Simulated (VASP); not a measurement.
# SiSn5 (P-6m2) in VASP: single point with PBE

Aim: the single point of SiSn5 with PBE.

Program: VASP 6.6.1. These are calculated values, not measurements. Logs are shortened: lines on timing, memory, paths and dates and some standing lists are left out, and cuts for length are marked.

**1. The cell of the first run**

Symmetry: P-6m2, No. 187, hexagonal system. The conventional cell has a = 3.349 Å, b = 3.349 Å, c = 16.164 Å, α = 90.00°, β = 90.00°, γ = 120.00°. Within 4.0 Å of Si (site symmetry -6m2) lie 6 Sn at 3.03 Å and 6 Si at 3.35 Å. Within 4.0 Å of Sn (site symmetry 3m) lie 3 Si at 3.03 Å and 9 Sn at 3.35 to 3.50 Å. Sn (site symmetry 3m) has 12 Sn at 3.35 to 3.50 Å within 4.4 Å. Within 4.4 Å of Sn (site symmetry -6m2) lie 12 Sn at 3.35 to 3.42 Å.

The cell was generated, and may not be a known phase.

**2. Single point, PBE**

File INCAR:

```
PREC = Accurate
ENCUT = 500
EDIFF = 1E-6
ISMEAR = 0
SIGMA = 0.2
LREAL = False
LASPH = True
NELM = 120
ALGO = Normal
ISIF = 2
LWAVE = False
LCHARG = True
GGA = PE
LELF = True
LVHAR = True
NBANDS = 46
GGA_COMPAT = False
```

File KPOINTS:

```
regular mesh
0
Gamma
  5 5 1
```

File POSCAR:

```
SiSn5
1.0
    3.3485643602     -0.0000000027      0.0000000000
   -1.6742821777      2.8999418035      0.0000000000
    0.0000000000      0.0000000000     16.1638092890
Si Sn
1 5
Direct
    0.6666666667      0.3333333333      0.0000000000
    0.0000000000      0.0000000000      0.8555929491
    0.6666666667      0.3333333333      0.6748096544
    0.0000000000      0.0000000000      0.5000000000
    0.6666666667      0.3333333333      0.3251903456
    0.0000000000      0.0000000000      0.1444070509
```

Potentials or basis: VASP PAW PBE potentials, release 64 (Si, Sn_d).

Run with:

```sh
> cat potpaw_PBE.64/Si/POTCAR potpaw_PBE.64/Sn_d/POTCAR > POTCAR
> mpirun -np 1 vasp_std > vasp.out
```

OUTCAR:

```text
PREC = Accurate
   ENCUT = 500
   EDIFF = 1E-6
   ISMEAR = 0
   LREAL = False
   LASPH = True
   NELM = 120
   ISIF = 2
   GGA = PE

 ion  position               nearest neighbor table
   1  0.667  0.333  0.000-   2 3.03   6 3.03   2 3.03   6 3.03   2 3.03   6 3.03
   2  0.000  0.000  0.856-   1 3.03   1 3.03   1 3.03   3 3.50   3 3.50   3 3.50
   3  0.667  0.333  0.675-   4 3.42   4 3.42   4 3.42   2 3.50   2 3.50   2 3.50
   4  0.000  0.000  0.500-   3 3.42   5 3.42   3 3.42   5 3.42   3 3.42   5 3.42
   5  0.667  0.333  0.325-   4 3.42   4 3.42   4 3.42   6 3.50   6 3.50   6 3.50
   6  0.000  0.000  0.144-   1 3.03   1 3.03   1 3.03   5 3.50   5 3.50   5 3.50

  LATTYP: Found a hexagonal cell.
 ALAT       =     3.3485643602
 C/A-ratio  =     4.8270863422

  Lattice vectors:

 A1 = (   3.3485643602,  -0.0000000027,   0.0000000000)
 A2 = (  -1.6742821777,   2.8999418035,   0.0000000000)
 A3 = (   0.0000000000,   0.0000000000,  16.1638092890)

Analysis of symmetry for initial positions (statically):
=====================================================================
 Subroutine PRICEL returns:
 Original cell was already a primitive cell.

 Routine SETGRP: Setting up the symmetry group for a
 hexagonal supercell.

 Subroutine GETGRP returns: Found 12 space group operations
 (whereof 12 operations were pure point group operations)
 out of a pool of 24 trial point group operations.

The static configuration has the point symmetry D_3h.

Analysis of symmetry for dynamics (positions and initial velocities):
=====================================================================
 Subroutine PRICEL returns:
 Original cell was already a primitive cell.

 Routine SETGRP: Setting up the symmetry group for a
 hexagonal supercell.

 Subroutine GETGRP returns: Found 12 space group operations
 (whereof 12 operations were pure point group operations)
 out of a pool of 24 trial point group operations.

The dynamic configuration has the point symmetry D_3h.

 Subroutine INISYM returns: Found 12 space group operations
 (whereof 12 operations are pure point group operations),
 and found     1 'primitive' translations

----------------------------------------------------------------------------------------

                                     Primitive cell

  volume of cell :     156.9610

  direct lattice vectors                    reciprocal lattice vectors
     3.348564360 -0.000000003  0.000000000     0.298635443  0.172417253  0.000000000
    -1.674282178  2.899941803  0.000000000     0.000000000  0.344834506  0.000000000
     0.000000000  0.000000000 16.163809289     0.000000000  0.000000000  0.061866605

  length of vectors
     3.348564360  3.348564360 16.163809289     0.344834506  0.344834506  0.061866605

  position of ions in fractional coordinates (direct lattice)
     0.666666667  0.333333333  0.000000000
     0.000000000  0.000000000  0.855592949
     0.666666667  0.333333333  0.674809654
     0.000000000  0.000000000  0.500000000
     0.666666667  0.333333333  0.325190346
     0.000000000  0.000000000  0.144407051

  ion indices of the primitive-cell ions
   primitive index   ion index
                 1           1
                 2           2
                 3           3
                 4           4
                 5           5
                 6           6

----------------------------------------------------------------------------------------

 KPOINTS: regular mesh

Automatic generation of k-mesh.
 Grid dimensions read from file:
 generate k-points for:    5    5    1

 Generating k-lattice:

  Cartesian coordinates                     Fractional coordinates (reciprocal lattice)
     0.059727089  0.034483451  0.000000000     0.200000000  0.000000000  0.000000000
     0.000000000  0.068966901  0.000000000     0.000000000  0.200000000  0.000000000
     0.000000000  0.000000000  0.061866605     0.000000000  0.000000000  1.000000000

  Length of vectors
     0.068966901  0.068966901  0.061866605

  Shift w.r.t. Gamma in fractional coordinates (k-lattice)
     0.000000000  0.000000000  0.000000000

 Subroutine IBZKPT returns following result:
 ===========================================

 Found      5 irreducible k-points:

 Following reciprocal coordinates:
            Coordinates               Weight
  0.000000  0.000000  0.000000      1.000000
  0.200000  0.000000  0.000000      6.000000
  0.400000 -0.000000  0.000000      6.000000
  0.200000  0.200000  0.000000      6.000000
  0.400000  0.200000  0.000000      6.000000
   k-points           NKPTS =      5   k-points in BZ     NKDIM =      5   number of bands    NBANDS=     46
   number of dos      NEDOS =    301   number of ions     NIONS =      6
   total plane-waves  NPLWV =  69120
   dimension x,y,z NGX =    24 NGY =   24 NGZ =  120
   dimension x,y,z NGXF=    48 NGYF=   48 NGZF=  240
   ions per type =               1   5
   NGX,Y,Z   is equivalent  to a cutoff of  11.92, 11.92, 12.34 a.u.
   NGXF,Y,Z  is equivalent  to a cutoff of  23.83, 23.83, 24.68 a.u.
 SYSTEM =  unknown system
   PREC   = accura    normal or accurate (medium, high low for compatibility)
   ISTART =      0    job   : 0-new  1-cont  2-samecut
   ICHARG =      2    charge: 1-file 2-atom 10-const
   ISPIN  =      1    spin polarized calculation?
   LNONCOLLINEAR =      F non collinear calculations
   LSORBIT =      F    spin-orbit coupling
   LASPH  =      T    aspherical Exc in radial PAW
   ENCUT  =  500.0 eV  36.75 Ry    6.06 a.u.   6.11  6.11 29.47*2*pi/ulx,y,z
   NELM   =    120;   NELMIN=  2; NELMDL= -5     # of ELM steps
   EDIFF  = 0.1E-05   stopping-criterion for ELM
   LREAL  =      F    real-space projection
   EDIFFG = 0.1E-04   stopping-criterion for IOM
   NSW    =      0    number of steps for IOM
   IBRION =     -1    ionic relax: 0-MD 1-quasi-New 2-CG
   NFREE  =      0    steps in history (QN), initial steepest desc. (CG)
   ISIF   =      2    stress and relaxation
   ISYM   =      2    0-nonsym 1-usesym 2-fastsym
   POTIM  = 0.5000    time-step for ionic-motion
   TEBEG  =    0.0;   TEEND  =   0.0 temperature during run
   PSTRESS=    0.0 pullay stress
   NELECT =      74.0000    total number of electrons
   NUPDOWN=      -1.0000    fix difference up-down
   EMIN   =  10.00;   EMAX   =-10.00  energy-range for DOS
   EFERMI =   0.00;   METHOD = LEGACY
   ISMEAR =     0;   SIGMA  =   0.20  broadening in eV -4-tet -1-fermi 0-gaus
   EFERMI_NEDOS =   21; number of points for ismear=-14 and -15
   IALGO  =     38    algorithm
   IMIX   =      4    mixing-type and parameters
     AMIX     =   0.40;   BMIX     =  1.00
     AMIX_MAG =   1.60;   BMIX_MAG =  1.00
  volume/ion in A,a.u.               =      26.16       176.54
  Fermi-wavevector in a.u.,A,eV,Ry     =   1.274153  2.407800 22.088588  1.623465
  Thomas-Fermi vector in A             =   2.406937
   LORBIT       =      0    0 simple, 1 ext, 2 COOP (PROOUT), +10 PAW based schemes
   GGA     = PE    functional components
   LHFCALC =     F    Hartree Fock is set to
   AEXX    =    0.0000 exact exchange contribution
   IVDW    =     0    specifies the selected vdW correction
   LEPSILON=     F    determine dielectric tensor
   LRPA    =     F    only Hartree local field effects (RPA)
 non-spin polarized calculation
 Gauss-broadening in eV      SIGMA  =   0.20
  energy-cutoff  :      500.00
  volume of cell :      156.96
 maximum number of plane-waves:      4012
   NGX = 13   NGY = 13   NGZ = 59

 number of electron      74.0000031 magnetization

 Free energy of the ion-electron system (eV)
  ---------------------------------------------------
  ext. energy  EPLUGINS =         0.00000000
  ---------------------------------------------------
  free energy    TOTEN  =       -23.24554532 eV

  energy without entropy =      -23.16123495  energy(sigma->0) =      -23.20339013

 E-fermi :   7.6734     XC(G=0): -10.2681

 val. band max:        7.6462398008   @ k =   0.4000   0.2000   0.0000
 cond. band min:       7.6838177184   @ k =   0.2000   0.2000   0.0000
 fundamental gap:      0.0375779177
 Fermi energy:         7.6734098900

 k-point     1 :       0.0000    0.0000    0.0000
  band No.  band energies     occupation
      1     -13.7900      2.00000
      2     -13.7892      2.00000
      3     -13.7780      2.00000
      4     -13.7780      2.00000
      5     -13.7759      2.00000
      6     -13.7759      2.00000
[... 38 lines left out ...]
     45      15.0372      0.00000
     46      15.0374      0.00000

 k-point     2 :       0.2000    0.0000    0.0000
  band No.  band energies     occupation
      1     -13.8002      2.00000
      2     -13.7995      2.00000
      3     -13.7582      2.00000
      4     -13.7575      2.00000
      5     -13.7514      2.00000
      6     -13.7495      2.00000
[... 38 lines left out ...]
     45      12.4530      0.00000
     46      13.6862      0.00000

 k-point     3 :       0.4000   -0.0000    0.0000
  band No.  band energies     occupation
      1     -13.8331      2.00000
      2     -13.8290      2.00000
      3     -13.7852      2.00000
      4     -13.7824      2.00000
      5     -13.7709      2.00000
      6     -13.7674      2.00000
[... 38 lines left out ...]
     45      12.0362      0.00000
     46      12.2012      0.00000

 k-point     4 :       0.2000    0.2000    0.0000
  band No.  band energies     occupation
      1     -13.7786      2.00000
      2     -13.7770      2.00000
      3     -13.7600      2.00000
      4     -13.7591      2.00000
      5     -13.7558      2.00000
      6     -13.7541      2.00000
[... 38 lines left out ...]
     45      10.7569      0.00000
     46      11.5619      0.00000

 k-point     5 :       0.4000    0.2000    0.0000
  band No.  band energies     occupation
      1     -13.7819      2.00000
      2     -13.7789      2.00000
      3     -13.7722      2.00000
      4     -13.7708      2.00000
      5     -13.7410      2.00000
      6     -13.7380      2.00000
[... 38 lines left out ...]
     45      10.5017      0.00000
     46      10.8144      0.00000

------------------------ aborting loop because EDIFF is reached ----------------------------------------

  FORCE on cell =-STRESS in cart. coord.  units (eV):
  Direction    XX          YY          ZZ          XY          YZ          ZX
  --------------------------------------------------------------------------------------
  -------------------------------------------------------------------------------------
  Total       -0.0283978     -0.0283978     -0.1986935     -0.0000000      0.0000000      0.0000000
  in kB       -0.2898698     -0.2898698     -2.0281620     -0.0000000      0.0000000      0.0000000
  external PRESSURE =      -0.8693005 kB  Pullay stress =       0.0000000 kB

 VOLUME and BASIS-vectors are now :
 -----------------------------------------------------------------------------
  energy-cutoff  :      500.00
  volume of cell :      156.96
      direct lattice vectors                 reciprocal lattice vectors
     3.348564360 -0.000000003  0.000000000     0.298635443  0.172417253  0.000000000
    -1.674282178  2.899941803  0.000000000     0.000000000  0.344834506  0.000000000
     0.000000000  0.000000000 16.163809289     0.000000000  0.000000000  0.061866605

 POSITION                                       TOTAL-FORCE (eV/Angst)
 -----------------------------------------------------------------------------------
      1.67428      0.96665      0.00000        -0.000000     -0.000000      0.000000
      0.00000      0.00000     13.82964         0.000000     -0.000000      0.036378
      1.67428      0.96665     10.90749        -0.000000      0.000000     -0.013062
      0.00000      0.00000      8.08190        -0.000000     -0.000000      0.000000
      1.67428      0.96665      5.25631        -0.000000     -0.000000      0.013062
      0.00000      0.00000      2.33417         0.000000      0.000000     -0.036378
 -----------------------------------------------------------------------------------
    total drift:                               -0.000000      0.000000      0.000000

  FREE ENERGIE OF THE ION-ELECTRON SYSTEM (eV)
  ---------------------------------------------------
  free  energy   TOTEN  =       -23.2455453167 eV

  energy  without entropy=      -23.1612349460  energy(sigma->0) =      -23.20339013
```

Run time: 36 s. Hardware: 1 thread of Intel Xeon 8481C, shared host; peak memory 0.24 GiB.

Results:

| Property | Result |
| --- | --- |
| Free energy | -23.2455 eV |
| Pressure | -0.1 GPa |
| Largest force | 0.036 eV/Å |
| Band gap on the k mesh | zero (bands 37 and 38 overlap by 4.84 eV) |

Forces on the atoms (eV/Å):
```
Si   0.000  0.000  0.000
Sn   0.000  0.000  0.036
Sn   0.000  0.000 -0.013
Sn   0.000  0.000  0.000
Sn   0.000  0.000  0.013
Sn   0.000  0.000 -0.036
```

Caveat: the k points lie up to 0.43 Å⁻¹ apart, too coarse for converged energies and pressures of a metal; spin-orbit coupling is left out, which moves the levels of the heavy elements.

The gap in the log of VASP goes by the Fermi energy; the results here count the filled bands.